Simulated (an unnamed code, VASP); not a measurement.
## Two plane-wave programs on InAs

Contents of POSCAR:

```
InAs
1.0
    0.0000000000      3.0180000000      3.0180000000
    3.0180000000      0.0000000000      3.0180000000
    3.0180000000      3.0180000000      0.0000000000
In As
1 1
Direct
    0.0000000000      0.0000000000      0.0000000000
    0.2516567263      0.2483432737      0.2516567263
```

INCAR.step1

```
SYSTEM = InAs
PREC = Accurate
ENCUT = 520
ISMEAR = 0
SIGMA = 0.01
LREAL = .False.
LASPH = .True.
NELM = 60
NBANDS = 16
GGA = PE
ALGO = Normal
EDIFF = 1E-4
LWAVE = .True.
LCHARG = .False.
```

The input INCAR.step2:

```
SYSTEM = InAs
PREC = Accurate
ENCUT = 520
EDIFF = 1E-7
ISMEAR = 0
SIGMA = 0.01
LREAL = .False.
LASPH = .True.
NELM = 60
ALGO = Normal
ISIF = 2
LWAVE = .False.
LCHARG = .True.
METAGGA = R2SCAN
LMIXTAU = .True.
LELF = .True.
LVHAR = .True.
NBANDS = 16
ISTART = 1
```

File KPOINTS:

```
Automatic mesh
0
Gamma
  6 6 6
  0 0 0
```

Input for the unnamed code:

```yaml
crystal:
  lattice:
    - [0.0, 3.018, 3.018]
    - [3.018, 0.0, 3.018]
    - [3.018, 3.018, 0.0]
  atoms:
    - { symbol: In, position: [0.0, 0.0, 0.0] }
    - { symbol: As, position: [0.2516567263088138, 0.24834327369118622, 0.2516567263088138] }
kpoints:
  mp_grid:
    grid: [6, 6, 6]
hamiltonian:
  xc: r2scan
scf:
  occupations:
    method: fixed
output:
  forces: true
```

Alike in both runs: task single point; functional r2SCAN; k mesh 6 × 6 × 6; no spin polarisation.

```csv
,VASP,unnamed code
version,VASP 6.6.1,unnamed code
potentials or method,"VASP PAW PBE potentials, release 64 (In_d, As)","plane waves, PAW"
plane-wave cutoff (eV),520,500
occupations,"gaussian, width 0.01 eV",fixed
valence electrons in the cell,18,28
```

```tsv
	VASP	unnamed code	unnamed code less VASP
rms of the force components (eV/Å)	0.047	0.047	-0.0001
```

VASP's potentials were made for PBE, not for r2SCAN. Atom by atom the forces differ by 0.000 eV/Å (rms over components). VASP's potentials hold 18 valence electrons a cell and the unnamed code's 28, so a difference there can come from the potentials and not from the codes.
